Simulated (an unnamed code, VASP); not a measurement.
MoSe2: VASP beside the unnamed code

```
Mo Se
1.0
     3.07200    0.00000    0.00000
    -1.53600    2.66043    0.00000
     0.00000    0.00000   32.00000
Mo Se
1 2
Direct
  0.00000 0.00000 0.50000
  0.33333 0.66667 0.55542
  0.66667 0.33333 0.44458
```

Alike in both runs: task single point; functional PBE; dispersion D3(BJ); k mesh 15 × 15 × 1; occupations gaussian, width 0.1 eV; no spin polarisation.

```csv
,VASP,unnamed code
version,VASP 6.6.1,unnamed code
potentials or method,"VASP PAW PBE potentials, release 64 (Mo_sv, Se)","scalar-relativistic, plane waves, PAW"
plane-wave cutoff (eV),400,420
valence electrons in the cell,26,46
```

The unnamed code gave:

| Item | Value |
| --- | --- |
| gap on the k mesh at the Fermi level (eV) | none |
| rms of the force components (eV/Å) | 0.236 |

What did VASP give for the same quantities?

gap on the k mesh at the Fermi level (eV): none; rms of the force components (eV/Å): 0.259.

Atom by atom the forces differ by 0.022 eV/Å (rms over components). A gap of «none» marks a metal or a gap that the smearing closes. VASP's potentials hold 26 valence electrons a cell and the unnamed code's 46, so a difference there can come from the potentials and not from the codes.

How long it took:

|  | VASP | unnamed code |
| --- | --- | --- |
| wall time | not given | 5.3 s |
| run on | 1 core | 2 threads |
| processor | AMD EPYC 7R13 | Intel Xeon 6975P-C (Granite Rapids) |
| launch command | `mpirun -np 1 vasp_std > vasp.out` | `dft run input.yaml --threads 2 --pin off --max-ram 6144MiB --backend cpu --events-out ev --progress --plain --runs-dir out` |

Each time is that of a single run on a shared host, so it is rough. A run may also have computed things that aren't shown. The unnamed code was a development build.
